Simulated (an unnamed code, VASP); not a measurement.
**Two plane-wave programs on SnS2**

The input POSCAR:

```
SnS2
1.0
    3.6607548065      0.0000000000      0.0000000000
   -1.8303774033      3.1703066595      0.0000000000
    0.0000000000      0.0000000000      5.9617808569
Sn S
1 2
Direct
    0.0000000000      0.0000000000      0.0000000000
    0.3333333333      0.6666666667      0.2455905360
    0.6666666667      0.3333333333      0.7544094640
```

File INCAR.step1:

```
PREC = Accurate ; ENCUT = 400
EDIFF = 1E-5 ; ISMEAR = 0
SIGMA = 0.01 ; LREAL = False
LASPH = True ; NELM = 120
ALGO = Normal ; ISIF = 2
LWAVE = True ; LCHARG = False
GGA = PE ; NBANDS = 20
GGA_COMPAT = False ; KPAR = 4
```

The input INCAR.step2:

```
PREC = Accurate ; ENCUT = 400
EDIFF = 1E-6 ; ISMEAR = 0
SIGMA = 0.01 ; LREAL = False
LASPH = True ; NELM = 120
ALGO = Normal ; ISIF = 2
LWAVE = False ; LCHARG = False
GGA = PE ; LHFCALC = True
HFSCREEN = 0.2079 ; PRECFOCK = Normal
ISTART = 1 ; NBANDS = 20
GGA_COMPAT = False ; KPAR = 4
```

KPOINTS

```
Automatic mesh
0
Gamma
  6 6 4
```

Input for the unnamed code:

```yaml
crystal:
  lattice:
    - [3.6607548065, 0.0, 0.0]
    - [-1.8303774033, 3.1703066595, 0.0]
    - [0.0, 0.0, 5.9617808569]
  atoms:
    - { symbol: Sn, position: [0.0, 0.0, 0.0] }
    - { symbol: S, position: [0.3333333333, 0.6666666667, 0.245590536] }
    - { symbol: S, position: [0.6666666667, 0.3333333333, 0.754409464] }
kpoints:
  mp_grid: { grid: [6, 6, 4] }
  band_path:
    path:
      - [0.0, 0.0, 0.0]
      - [0.5, 0.0, 0.0]
      - [0.3333333333, 0.3333333333, 0.0]
      - [0.0, 0.0, 0.5]
      - [0.5, 0.0, 0.5]
      - [0.3333333333, 0.3333333333, 0.5]
      - [0.0, -0.5, 0.25]
      - [-0.078125, 0.15625, 0.0]
      - [0.0, 0.463542, 0.322917]
    npoints: 1
hamiltonian:
  xc: hse06
scf:
  occupations: { method: fixed }
  n_extra_bands: 4
output:
  forces: true
  stress: true
  eigenvalues: true
```

Alike in both runs: task single point; functional HSE06; k mesh 6 × 6 × 4; no spin polarisation.

|  | VASP | unnamed code |
| --- | --- | --- |
| version | VASP 6.6.1 | unnamed code |
| potentials or method | VASP PAW PBE potentials, release 64 (Sn_d, S) | plane waves, PAW |
| plane-wave cutoff (eV) | 400 | 420 |
| occupations | gaussian, width 0.01 eV | fixed |
| valence electrons in the cell | 26 | 26 |

|  | VASP | unnamed code | unnamed code less VASP |
| --- | --- | --- | --- |
| gap on the k mesh at the Fermi level (eV) | 2.40 | 2.39 | -0.009 |
| pressure (GPa) | -0.3 | -0.1 | +0.19 |
| rms of the force components (eV/Å) | 0.128 | 0.123 | -0.0051 |

Atom by atom the forces differ by 0.005 eV/Å (rms over components). The unnamed code's warnings: stress exchange threshold loose, stress scf threshold loose.

How long it took:

- unnamed code: 51 s of wall time on 1 NVIDIA H100 GPU, with 2 threads of an AMD EPYC 7R13 (Zen 3).

Each run was timed once on a host shared with other jobs, which can slow it. A time includes anything else that the run computed. The unnamed code was a development build. These times show the scale of the cost.
